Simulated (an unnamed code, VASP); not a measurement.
One calculation of Au3Cl2, two programs

Contents of INCAR:

```
SYSTEM = Au3Cl2
ALGO = Normal ; EDIFF = 1E-6
EDIFFG = -0.01 ; ENCUT = 600
GGA = PE ; IBRION = 2
ISIF = 3 ; ISMEAR = 0
LASPH = .TRUE. ; LCHARG = .FALSE.
LREAL = .FALSE. ; LWAVE = .FALSE.
NELM = 100 ; NSW = 100
PREC = Accurate ; SIGMA = 0.1
```

File KPOINTS:

```
k-points
0
G
  12 12 4
  0 0 0
```

The input POSCAR:

```
Au3Cl2
1.0
    3.8101550768      0.0000000000      0.0000000000
   -1.9050775384      3.2996910889      0.0000000000
    0.0000000000      0.0000000000      9.3244564808
Au Cl
3 2
Direct
    0.0000000000      0.0000000000      0.0000000000
    0.3333333333      0.6666666667      0.8298731276
    0.6666666667      0.3333333333      0.1701268724
    0.3333333333      0.6666666667      0.3254364664
    0.6666666667      0.3333333333      0.6745635336
```

Input for the unnamed code:

```yaml
crystal:
  lattice:
    - [3.8101550768, 0.0, 0.0]
    - [-1.9050775384, 3.2996910889, 0.0]
    - [0.0, 0.0, 9.3244564808]
  atoms:
    - { symbol: Au, position: [0.0, 0.0, 0.0] }
    - { symbol: Au, position: [0.3333333333, 0.6666666667, 0.8298731276] }
    - { symbol: Au, position: [0.6666666667, 0.3333333333, 0.1701268724] }
    - { symbol: Cl, position: [0.3333333333, 0.6666666667, 0.3254364664] }
    - { symbol: Cl, position: [0.6666666667, 0.3333333333, 0.6745635336] }
basis:
  ecutwfc: 420
kpoints:
  mp_grid: { grid: [12, 12, 4] }
hamiltonian:
  xc: pbe
scf:
  occupations: { method: gaussian, width: 0.1 }
output:
  forces: true
  stress: true
  eigenvalues: true
relax:
  adjacent_minimum: "off"
  f_tol: 0.01
  max_steps: 80
  cell: { stress_tol: 0.05 }
```

Alike in both runs: task relaxation of cell and atoms; functional PBE; k mesh 12 × 12 × 4; occupations gaussian, width 0.1 eV; no spin polarisation.

```csv
,VASP,unnamed code
version,VASP 6.6.1,unnamed code
potentials or method,"VASP PAW PBE potentials, release 64 (Au, Cl)","scalar-relativistic, plane waves, PAW"
plane-wave cutoff (eV),600,420
valence electrons in the cell,47,71
```

```tsv
	VASP	unnamed code	unnamed code less VASP
gap on the k mesh at the Fermi level, each at its own relaxed structure (eV)	none	none	-
relaxed volume (Å³/atom)	24.20	24.49	+0.296
relaxed length of the cell vector where the two differ most in proportion (Å)	9.722	9.889	+0.1672
```

A gap of «none» marks a metal or a gap that the smearing closes. VASP's potentials hold 47 valence electrons a cell and the unnamed code's 71, so a difference there can come from the potentials and not from the codes.

Spin-orbit coupling is off throughout.

Time and hardware:

- unnamed code: 114 s of wall time on 1 thread of an Arm Neoverse V2, started by `dft run input.yaml --threads 1 --pin off --max-ram 2560MiB --backend cpu --events-out ev --progress --plain --runs-dir out`.

Each time is that of a single run on a shared host, so it is rough. The unnamed code's time covers its whole relaxation, of 7 steps. The unnamed code was a development build.
